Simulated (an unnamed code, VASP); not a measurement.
**One calculation of Os, two programs**

INCAR

```
SYSTEM = Os
PREC = Accurate ; ENCUT = 520
EDIFF = 1E-6 ; ISMEAR = -1
SIGMA = 0.1 ; LREAL = .False.
LASPH = .True. ; NELM = 100
ALGO = Normal ; ISIF = 2
LWAVE = .False. ; LCHARG = .True.
GGA = RE ; LELF = .True.
LVHAR = .True. ; NBANDS = 15
```

File KPOINTS:

```
Automatic mesh
0
Gamma
  21 21 12
  0 0 0
```

POSCAR

```
Os
1.0
    2.8344832410      0.0000000000      0.0000000000
   -1.4172416205      2.4547344933      0.0000000000
    0.0000000000      0.0000000000      4.4659566976
Os
2
Direct
    0.3333333333      0.6666666667      0.2500000000
    0.6666666667      0.3333333333      0.7500000000
```

Input for the unnamed code:

```yaml
crystal:
  lattice:
    - [2.834483241, 0.0, 0.0]
    - [-1.4172416205, 2.4547344933, 0.0]
    - [0.0, 0.0, 4.4659566974]
  atoms:
    - { symbol: Os, position: [0.3333333333, 0.6666666667, 0.25] }
    - { symbol: Os, position: [0.6666666667, 0.3333333333, 0.75] }
hamiltonian:
  xc: revpbe
  pseudopotentials:
    kind: paw
    paw:
      Os: "pseudopotentials/Os.paw"
basis:
  ecutwfc: 420
  fft_grid_basis: typed
kpoints:
  mp_grid: { grid: [21, 21, 12], shift: [0, 0, 0] }
magnetization:
  spin_polarized: false
scf:
  occupations: { method: fermi_dirac, width: 0.1 }
output:
  stress: true
```

Alike in both runs: task single point; functional revPBE; k mesh 21 × 21 × 12; occupations fermi-dirac, width 0.1 eV; no spin polarisation.

```csv
,VASP,unnamed code
version,VASP 6.6.1,unnamed code
potentials or method,"VASP PAW PBE potentials, release 64 (Os)","plane waves (420 eV) with PAW, scalar-relativistic"
plane-wave cutoff (eV),520,420
valence electrons in the cell,16,32
```

```csv
,VASP,unnamed code,unnamed code less VASP
pressure (GPa),-25.3,-24.7,+0.59
"traceless stress, the component that is largest in VASP (GPa)",-0.79,-0.73,+0.058
```

VASP's potentials were made for PBE, not for revPBE. The functional is the same, so the differences come from potentials, cutoffs and numerics. VASP's potentials hold 16 valence electrons a cell and the unnamed code's 32, so a difference there can come from the potentials and not from the codes.

Neither program's run includes spin-orbit coupling.
